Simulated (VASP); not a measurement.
Crystal: Fe.

```
Fe
1.0
     4.05246    0.00000    0.00000
    -2.02623    3.50953    0.00000
     0.00000    0.00000    2.48416
Fe
3
Cartesian
  0.0000 0.0000 0.0000
  0.0000 2.3397 1.2421
  2.0262 1.1698 1.2421
```

This isn't the form of Fe at room conditions, which is bcc.

- Program: VASP 6.6.1
- Task: relaxation of cell and atoms
- Functional: PBEsol
- Potentials or basis: VASP PAW PBE potentials, release 64 (Fe)
- Cutoff: 600 eV
- k mesh: 9 × 9 × 13
- Occupations: fermi-dirac, width 0.1 eV
- Spin: no spin polarisation

At the start: pressure -34.1 GPa; volume 11.78 Å³/atom.

Task: How do energy, volume and symmetry change on relaxing?

Result: Over 9 steps the energy falls by 227.6 meV/atom and the volume is 10.00 Å³/atom (-15.0 %); space group P6/mmm (No. 191, to 0.1 Å) before and after.

Step by step:
| step | energy change (eV) | largest force (eV/Å) | pressure (GPa) | volume (Å³) |
| --- | --- | --- | --- | --- |
| 1 | 0.0000 | 0.0000 | -34.07 | 35.33 |
| 2 | 1.0804 | 0.0000 | 114.66 | 24.00 |
| 3 | -0.6774 | 0.0000 | -2.72 | 30.28 |
| 4 | -0.6801 | 0.0000 | -0.63 | 30.06 |
| 5 | -0.6803 | 0.0000 | 0.36 | 29.96 |
| 6 | -0.6827 | 0.0000 | 0.21 | 30.00 |
| 7 | -0.6828 | 0.0000 | 0.24 | 29.99 |
| 8 | -0.6828 | 0.0000 | -0.33 | 30.05 |
| 9 | -0.6828 | 0.0000 | 0.02 | 30.01 |

Final structure:
```
Fe
1.0
     3.80659    0.00000    0.00000
    -1.90329    3.29660    0.00000
     0.00000    0.00000    2.39174
Fe
3
Cartesian
  0.0000 0.0000 0.0000
  0.0000 2.1977 1.1959
  1.9033 1.0989 1.1959
```

Caveat: the volume moved by over 15 % at a fixed basis, so the end points are rough; the PAW data sets were made with another functional, which shifts forces and pressure a little; the run has no spin polarisation.

Timing: the PBEsol cell relaxation behind this (3 atoms in its input) took 7.8 min of wall time on one MPI rank of Intel Xeon 8259CL. The command was `mpirun -np 1 vasp_std > vasp.out`. The host was shared, so the time is rough.
